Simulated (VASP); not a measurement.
# SiW3 (I4/mmm) in VASP: further runs

SiW3 is run at these levels: PBEsol; tasks: single point.

All numbers are computed with VASP 6.6.1; they aren't measurements. Logs are shortened: lines on timing, memory, paths and dates and some standing lists are left out, and cuts for length are marked.

### Step 1. The cell of the first run

The structure is tetragonal, space group I4/mmm (No. 139). The conventional cell has a = 4.897 Å, b = 4.897 Å, c = 5.154 Å, α = 90.00°, β = 90.00°, γ = 90.00°. Si (site symmetry 4/mmm) has 6 W at 2.45 to 2.58 Å within 3.2 Å. Within 3.2 Å of W (site symmetry 4/mmm) lie 4 W at 2.45 Å and 2 Si at 2.58 Å. W (site symmetry mmm) has 2 Si at 2.45 Å and 4 W at 2.45 to 2.58 Å within 3.2 Å.

### Step 2. Single point, PBEsol (strain -0.050 along x and y, +0.000 along z)

Contents of INCAR:

```
  PREC = Accurate
  ENCUT = 520
  EDIFF = 1E-6
  ISMEAR = 0
  SIGMA = 0.15
  LREAL = F
  LASPH = T
  NELM = 80
  ALGO = Fast
  ISIF = 2
  LWAVE = F
  LCHARG = F
  GGA = PS
  NBANDS = 31
```

Contents of KPOINTS:

```
Automatic mesh
0
Gamma
  14 14 14
```

Contents of POSCAR:

```
SiW3
1.0
   -2.4483355223      2.4483355223      2.5771952866
    2.4483355223     -2.4483355223      2.5771952866
    2.4483355223      2.4483355223     -2.5771952866
Si W
1 3
Direct
    0.0000000000      0.0000000000      0.0000000000
    0.5000000000      0.5000000000      0.0000000000
    0.5000000000      0.0000000000      0.5000000000
    0.0000000000      0.5000000000      0.5000000000
```

Potentials or basis: VASP PAW PBE potentials, release 64 (Si, W_sv).

Launch:

```console
$ cat potpaw_PBE.64/Si/POTCAR potpaw_PBE.64/W_sv/POTCAR > POTCAR
$ mpirun -np 1 vasp_std > vasp.out
```

OUTCAR:

```text
PREC = Accurate
   ENCUT = 520
   EDIFF = 1E-6
   ISMEAR = 0
   LREAL = F
   LASPH = T
   NELM = 80
   ISIF = 2
   GGA = PS

 ion  position               nearest neighbor table
   1  0.000  0.000  0.000-   3 2.45   4 2.45   4 2.45   3 2.45   2 2.58   2 2.58
   2  0.500  0.500  0.000-   3 2.45   4 2.45   3 2.45   4 2.45   1 2.58   1 2.58
   3  0.500  0.000  0.500-   1 2.45   2 2.45   2 2.45   1 2.45   4 2.58   4 2.58   4 3.46   4 3.46
                             4 3.46   4 3.46
   4  0.000  0.500  0.500-   1 2.45   2 2.45   1 2.45   2 2.45   3 2.58   3 2.58   3 3.46   3 3.46
                             3 3.46   3 3.46

  LATTYP: Found a body centered tetragonal cell.
 ALAT       =     4.8966710446
 C/A-ratio  =     1.0526315789

  Lattice vectors:

 A1 = (  -2.4483355223,   2.4483355223,   2.5771952866)
 A2 = (   2.4483355223,  -2.4483355223,   2.5771952866)
 A3 = (   2.4483355223,   2.4483355223,  -2.5771952866)

Analysis of symmetry for initial positions (statically):
=====================================================================
 Subroutine PRICEL returns:
 Original cell was already a primitive cell.

 Routine SETGRP: Setting up the symmetry group for a
 body centered tetragonal supercell.

 Subroutine GETGRP returns: Found 16 space group operations
 (whereof 16 operations were pure point group operations)
 out of a pool of 16 trial point group operations.

The static configuration has the point symmetry D_4h.

Analysis of symmetry for dynamics (positions and initial velocities):
=====================================================================
 Subroutine PRICEL returns:
 Original cell was already a primitive cell.

 Routine SETGRP: Setting up the symmetry group for a
 body centered tetragonal supercell.

 Subroutine GETGRP returns: Found 16 space group operations
 (whereof 16 operations were pure point group operations)
 out of a pool of 16 trial point group operations.

The dynamic configuration has the point symmetry D_4h.

 Subroutine INISYM returns: Found 16 space group operations
 (whereof 16 operations are pure point group operations),
 and found     1 'primitive' translations

----------------------------------------------------------------------------------------

                                     Primitive cell

  volume of cell :      61.7944
[... 91 lines left out ...]
   ENCUT  =  520.0 eV  38.22 Ry    6.18 a.u.   8.03  8.03  8.03*2*pi/ulx,y,z
   NELM   =     80;   NELMIN=  2; NELMDL= -5     # of ELM steps
   EDIFF  = 0.1E-05   stopping-criterion for ELM
   LREAL  =      F    real-space projection
   EDIFFG = 0.1E-04   stopping-criterion for IOM
   NSW    =      0    number of steps for IOM
   IBRION =     -1    ionic relax: 0-MD 1-quasi-New 2-CG
   NFREE  =      0    steps in history (QN), initial steepest desc. (CG)
   ISIF   =      2    stress and relaxation
   ISYM   =      2    0-nonsym 1-usesym 2-fastsym
   POTIM  = 0.5000    time-step for ionic-motion
   TEBEG  =    0.0;   TEEND  =   0.0 temperature during run
   PSTRESS=    0.0 pullay stress
   NELECT =      46.0000    total number of electrons
   NUPDOWN=      -1.0000    fix difference up-down
   EMIN   =  10.00;   EMAX   =-10.00  energy-range for DOS
   EFERMI =   0.00;   METHOD = LEGACY
   ISMEAR =     0;   SIGMA  =   0.15  broadening in eV -4-tet -1-fermi 0-gaus
   EFERMI_NEDOS =   21; number of points for ismear=-14 and -15
   IALGO  =     68    algorithm
   IMIX   =      4    mixing-type and parameters
     AMIX     =   0.40;   BMIX     =  1.00
     AMIX_MAG =   1.60;   BMIX_MAG =  1.00
  volume/ion in A,a.u.               =      15.45       104.25
  Fermi-wavevector in a.u.,A,eV,Ry     =   1.483694  2.803775 29.951162  2.201348
  Thomas-Fermi vector in A             =   2.597324
   LORBIT       =      0    0 simple, 1 ext, 2 COOP (PROOUT), +10 PAW based schemes
   GGA     = PS    functional components
   LHFCALC =     F    Hartree Fock is set to
   AEXX    =    0.0000 exact exchange contribution
   IVDW    =     0    specifies the selected vdW correction
   LEPSILON=     F    determine dielectric tensor
   LRPA    =     F    only Hartree local field effects (RPA)
 non-spin polarized calculation
 RMM-DIIS sequential band-by-band and
 Gauss-broadening in eV      SIGMA  =   0.15
  energy-cutoff  :      520.00
  volume of cell :       61.79
 maximum number of plane-waves:      1681
   NGX = 17   NGY = 17   NGZ = 17

 number of electron      46.0000005 magnetization

 Free energy of the ion-electron system (eV)
  ---------------------------------------------------
  ext. energy  EPLUGINS =         0.00000000
  ---------------------------------------------------
  free energy    TOTEN  =       -40.99769318 eV

  energy without entropy =      -40.95387502  energy(sigma->0) =      -40.97578410

 E-fermi :  10.7275     XC(G=0): -13.0689

 val. band max:       10.7193360247   @ k =  -0.1429   0.3571   0.0714
 cond. band min:      10.7319603985   @ k =  -0.4286   0.4286   0.3571
 fundamental gap:      0.0126243738
 Fermi energy:        10.7274925893

 k-point     1 :       0.0000    0.0000    0.0000
  band No.  band energies     occupation
      1     -63.1560      2.00000
      2     -62.8831      2.00000
      3     -62.8349      2.00000
      4     -28.4427      2.00000
      5     -28.4427      2.00000
      6     -27.9790      2.00000
[... 805 lines left out ...]
     30      14.8555      0.00000
     31      15.3463      0.00000

 [... further k-points ...]

------------------------ aborting loop because EDIFF is reached ----------------------------------------

  FORCE on cell =-STRESS in cart. coord.  units (eV):
  Direction    XX          YY          ZZ          XY          YZ          ZX
  --------------------------------------------------------------------------------------
  -------------------------------------------------------------------------------------
  Total       14.4235184     14.4235184      4.0152621      0.0000000      0.0000000      0.0000000
  in kB      373.9664220    373.9664220    104.1058875      0.0000000      0.0000000      0.0000000
  external PRESSURE =     284.0129105 kB  Pullay stress =       0.0000000 kB

 VOLUME and BASIS-vectors are now :
 -----------------------------------------------------------------------------
  energy-cutoff  :      520.00
  volume of cell :       61.79
      direct lattice vectors                 reciprocal lattice vectors
    -2.448335522  2.448335522  2.577195287     0.000000000  0.204220376  0.194009357
     2.448335522 -2.448335522  2.577195287     0.204220376  0.000000000  0.194009357
     2.448335522  2.448335522 -2.577195287     0.204220376  0.204220376  0.000000000

 POSITION                                       TOTAL-FORCE (eV/Angst)
 -----------------------------------------------------------------------------------
      0.00000      0.00000      0.00000         0.000000     -0.000000      0.000000
      0.00000      0.00000      2.57720         0.000000     -0.000000      0.000000
      0.00000      2.44834      0.00000        -0.000000      0.000000     -0.000000
      2.44834      0.00000      0.00000        -0.000000     -0.000000      0.000000
 -----------------------------------------------------------------------------------
    total drift:                               -0.000000     -0.000000      0.000000

  FREE ENERGIE OF THE ION-ELECTRON SYSTEM (eV)
  ---------------------------------------------------
  free  energy   TOTEN  =       -40.9976931788 eV

  energy  without entropy=      -40.9538750177  energy(sigma->0) =      -40.97578410
```

stdout:

```text
POSCAR found type information on POSCAR SiW
 POSCAR found :  2 types and       4 ions
 scaLAPACK will be used
 -----------------------------------------------------------------------------
|                                                                             |
|                                                                             |
|     You enforced a specific xc type in the INCAR file but a different       |
[... 18 lines left out ...]
WARNING in EDDRMM: call to ZHEGV failed, returncode =   6  3     29
WARNING in EDDRMM: call to ZHEGV failed, returncode =   8  4     30
WARNING in EDDRMM: call to ZHEGV failed, returncode =   6  3     25
WARNING in EDDRMM: call to ZHEGV failed, returncode =   8  4     28
WARNING in EDDRMM: call to ZHEGV failed, returncode =   6  3     27
WARNING in EDDRMM: call to ZHEGV failed, returncode =   6  3     28
WARNING in EDDRMM: call to ZHEGV failed, returncode =   8  4     30
```

It took 3.4 min on 1 thread of Intel Xeon Platinum 8488C (Sapphire Rapids), shared host; peak memory 0.46 GiB.

Results:

| Property | Result |
| --- | --- |
| Free energy | -40.9977 eV |
| Pressure | 28.4 GPa |
| Band gap on the k mesh | zero (bands 23 and 24 overlap by 1.97 eV) |

Stress tensor (GPa, compression positive):
```
37.40  0.00  0.00
 0.00 37.40  0.00
 0.00  0.00 10.41
```

Caveat: the cell differs from its parent crystal (strain -0.050 along x and y, +0.000 along z); the stress differs along the axes, from 10 to 37 GPa; the PAW data sets were made with another functional, which shifts forces and pressure a little; spin-orbit coupling is left out, which moves the levels of the heavy elements.

### Step 3. Single point, PBEsol (strain -0.050 along x and y, +0.025 along z)

Contents of INCAR:

```
PREC = Accurate
ENCUT = 520
EDIFF = 1E-6
ISMEAR = 0
SIGMA = 0.15
LREAL = F
LASPH = T
NELM = 60
ALGO = Fast
ISIF = 2
LWAVE = F
LCHARG = T
GGA = PS
LELF = T
LVHAR = T
NBANDS = 31
```

Contents of KPOINTS:

```
regular mesh
0
Gamma
  14 14 14
```

Contents of POSCAR:

```
SiW3
1.0
   -2.4483355223      2.4483355223      2.6416251688
    2.4483355223     -2.4483355223      2.6416251688
    2.4483355223      2.4483355223     -2.6416251688
Si W
1 3
Direct
    0.0000000000      0.0000000000      0.0000000000
    0.5000000000      0.5000000000      0.0000000000
    0.5000000000      0.0000000000      0.5000000000
    0.0000000000      0.5000000000      0.5000000000
```

Potentials or basis: VASP PAW PBE potentials, release 64 (Si, W_sv).

Launch:

```console
$ cat potpaw_PBE.64/Si/POTCAR potpaw_PBE.64/W_sv/POTCAR > POTCAR
$ mpirun -np 1 vasp_std > vasp.out
```

Wall time 3.5 min (1 thread of Intel Xeon Platinum 8488C (Sapphire Rapids), shared host); peak memory 0.46 GiB.

It converged, with:

| Quantity | Value |
| --- | --- |
| Free energy | -41.0395 eV |
| Pressure | 22.4 GPa |
| Band gap on the k mesh | zero (bands 23 and 24 overlap by 1.92 eV) |

Stress tensor (GPa, compression positive):
```
34.32  0.00  0.00
 0.00 34.32  0.00
 0.00  0.00 -1.36
```

Levels at points of the mesh, in eV from the Fermi level:
```
           k point  band 21  band 22  band 23  band 24  band 25  band 26
(0.00, 0.00, 0.00)    -0.22    -0.22     0.51     0.64     1.94     1.94
(0.50, 0.00, 0.00)    -1.12    -0.50    -0.41    -0.26    -0.24     0.69
(0.50, 0.50, 0.00)    -1.00    -0.66    -0.54    -0.26    -0.16     1.27
(0.50, 0.50, 0.50)    -2.68    -2.68    -0.11     0.13     0.84     0.84
```

Caveat: the cell differs from its parent crystal (strain -0.050 along x and y, +0.025 along z); the stress differs along the axes, from -1 to 34 GPa; the PAW data sets were made with another functional, which shifts forces and pressure a little; spin-orbit coupling is left out, which moves the levels of the heavy elements.

### Step 4. Single point, PBEsol (strain -0.050 along x and y, +0.050 along z)

Contents of INCAR:

```
SYSTEM = SiW3
PREC = Accurate
ENCUT = 520
EDIFF = 1E-6
ISMEAR = 0
SIGMA = 0.15
LREAL = .FALSE.
LASPH = .TRUE.
NELM = 80
ALGO = Fast
ISIF = 2
LWAVE = .FALSE.
LCHARG = .FALSE.
GGA = PS
NBANDS = 31
```

Contents of KPOINTS:

```
regular mesh
0
G
  14 14 14
  0 0 0
```

Contents of POSCAR:

```
SiW3
1.0
   -2.4483355223      2.4483355223      2.7060550509
    2.4483355223     -2.4483355223      2.7060550509
    2.4483355223      2.4483355223     -2.7060550509
Si W
1 3
Direct
    0.0000000000      0.0000000000      0.0000000000
    0.5000000000      0.5000000000      0.0000000000
    0.5000000000      0.0000000000      0.5000000000
    0.0000000000      0.5000000000      0.5000000000
```

Launch:

```console
$ cat potpaw_PBE.64/Si/POTCAR potpaw_PBE.64/W_sv/POTCAR > POTCAR
$ mpirun -np 1 vasp_std > vasp.out
```

It took 7 min on 1 thread of Intel Xeon Platinum 8488C (Sapphire Rapids), shared host; peak memory 0.5 GiB.

It converged, with:

```
Free energy            : -40.9820 eV
Pressure               : 17.6 GPa
Band gap on the k mesh : zero (bands 23 and 24 overlap by 1.84 eV)
```

Stress tensor (GPa, compression positive):
```
 31.52   0.00   0.00
  0.00  31.52   0.00
  0.00   0.00 -10.28
```

Levels at points of the mesh, in eV from the Fermi level:
| k point | band 20 | band 21 | band 22 | band 23 | band 24 | band 25 | band 26 | band 27 |
| --- | --- | --- | --- | --- | --- | --- | --- | --- |
| (0.00, 0.00, 0.00) | -0.42 | -0.21 | -0.21 | 0.49 | 0.67 | 1.75 | 1.75 | 2.18 |
| (0.50, 0.00, 0.00) | -1.92 | -1.13 | -0.49 | -0.38 | -0.24 | -0.20 | 0.61 | 2.05 |
| (0.50, 0.50, 0.00) | -1.40 | -0.99 | -0.71 | -0.56 | -0.20 | -0.14 | 1.33 | 1.34 |
| (0.50, 0.50, 0.50) | -3.10 | -2.57 | -2.57 | -0.13 | 0.17 | 0.66 | 0.66 | 1.63 |

Caveat: the cell differs from its parent crystal (strain -0.050 along x and y, +0.050 along z); the stress differs along the axes, from -10 to 32 GPa; the PAW data sets were made with another functional, which shifts forces and pressure a little; spin-orbit coupling is left out, which moves the levels of the heavy elements.

### Step 5. Summary

```csv
cell,gap on the mesh (eV),pressure (GPa)
"a = 4.316 Å, angles 110.9, 110.9, 106.7°, 4 atoms",none,28.4
"a = 4.355 Å, angles 111.6, 111.6, 105.3°, 4 atoms",none,22.4
"a = 4.394 Å, angles 112.3, 112.3, 104.0°, 4 atoms",none,17.6
```

Alike in all rows: task single point; level PBEsol; potentials or basis VASP PAW PBE potentials, release 64 (Si, W_sv); no spin polarisation; k mesh 14 × 14 × 14; cutoff (eV) 520; smearing gaussian 0.15 eV.

Caveats: the PAW data sets were made with another functional, which shifts forces and pressure a little; spin-orbit coupling is left out, which moves the levels of the heavy elements; the stress differs along the axes, from 10 to 37 GPa (at least some runs); the stress differs along the axes, from -1 to 34 GPa (at least some runs); the stress differs along the axes, from -10 to 32 GPa (at least some runs).

Total energies depend on the potentials used, so only differences within one code and one set of settings carry meaning.
